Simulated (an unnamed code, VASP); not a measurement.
# One calculation of WF, two programs

Contents of INCAR:

```
ALGO = Normal
EDIFF = 1E-6
EDIFFG = -0.04
ENCUT = 600
GGA = PE
IBRION = 2
ISIF = 3
ISMEAR = 0
LASPH = T
LCHARG = F
LREAL = F
LWAVE = F
NELM = 60
NSW = 90
PREC = Accurate
SIGMA = 0.1
```

File KPOINTS:

```
k-points
0
Gamma
  4 4 4
```

The input POSCAR:

```
WF
1.0
    3.4199050152     -3.9222766937      0.0000000000
    3.4199050152      3.9222766937      0.0000000000
    0.0000000000      0.0000000000      4.6158508096
W F
4 4
Direct
    0.0898007717      0.4231341051      0.2500000000
    0.5768658949      0.9101992283      0.2500000000
    0.9101992283      0.5768658949      0.7500000000
    0.4231341051      0.0898007717      0.7500000000
    0.8750000000      0.1250000000      0.0000000000
    0.1250000000      0.8750000000      0.0000000000
    0.8750000000      0.1250000000      0.5000000000
    0.1250000000      0.8750000000      0.5000000000
```

Input for the unnamed code:

```yaml
crystal:
  lattice:
    - [3.4199050152, -3.9222766937, 0.0]
    - [3.4199050152, 3.9222766937, 0.0]
    - [0.0, 0.0, 4.6158508096]
  atoms:
    - { symbol: W, position: [0.0898007717, 0.4231341051, 0.25] }
    - { symbol: W, position: [0.5768658949, 0.9101992283, 0.25] }
    - { symbol: W, position: [0.9101992283, 0.5768658949, 0.75] }
    - { symbol: W, position: [0.4231341051, 0.0898007717, 0.75] }
    - { symbol: F, position: [0.875, 0.125, 0.0] }
    - { symbol: F, position: [0.125, 0.875, 0.0] }
    - { symbol: F, position: [0.875, 0.125, 0.5] }
    - { symbol: F, position: [0.125, 0.875, 0.5] }
basis:
  ecutwfc: 420
kpoints:
  mp_grid: { grid: [4, 4, 4] }
hamiltonian:
  xc: pbe
scf:
  occupations: { method: gaussian, width: 0.1 }
  lower_state_search: "off"
output:
  forces: true
  stress: true
  eigenvalues: true
relax:
  adjacent_minimum: "off"
  f_tol: 0.04
  max_steps: 70
  cell: { stress_tol: 0.4 }
```

Alike in both runs: task relaxation of cell and atoms; functional PBE; k mesh 4 × 4 × 4; occupations gaussian, width 0.1 eV; no spin polarisation.

|  | VASP | unnamed code |
| --- | --- | --- |
| version | VASP 6.6.1 | unnamed code |
| potentials or method | VASP PAW PBE potentials, release 64 (W_sv, F), cutoff 600 eV | scalar-relativistic, plane waves, PAW |
| valence electrons in the cell | 84 | 84 |

```csv
,VASP,unnamed code,unnamed code less VASP
"gap on the k mesh at the Fermi level, each at its own relaxed structure (eV)",none,none,-
relaxed volume (Å³/atom),13.01,13.23,+0.221
relaxed cell length with the largest relative difference (Å),5.367,5.501,+0.1343
```

A gap of «none» marks a metal or a gap that the smearing closes.

Neither program's run includes spin-orbit coupling. Noted on VASP's run: the volume moved by over 15 %.

Run times:

|  | unnamed code | VASP |
| --- | --- | --- |
| wall time | 5.2 min | not given |
| run on | 1 thread | 1 core |
| processor | Intel Xeon Platinum 8259CL (Skylake/Cascade Lake) | Intel Xeon 6975P-C (Granite Rapids) |
| launch command | `dft run input.yaml --threads 1 --pin off --max-ram 2560MiB --backend cpu --events-out ev --progress --plain --runs-dir out` | `mpirun -np 1 vasp_std > vasp.out` |

Each run was timed once on a shared host, so it is rough. The unnamed code's time covers its whole relaxation, of 31 steps. The unnamed code was a development build.
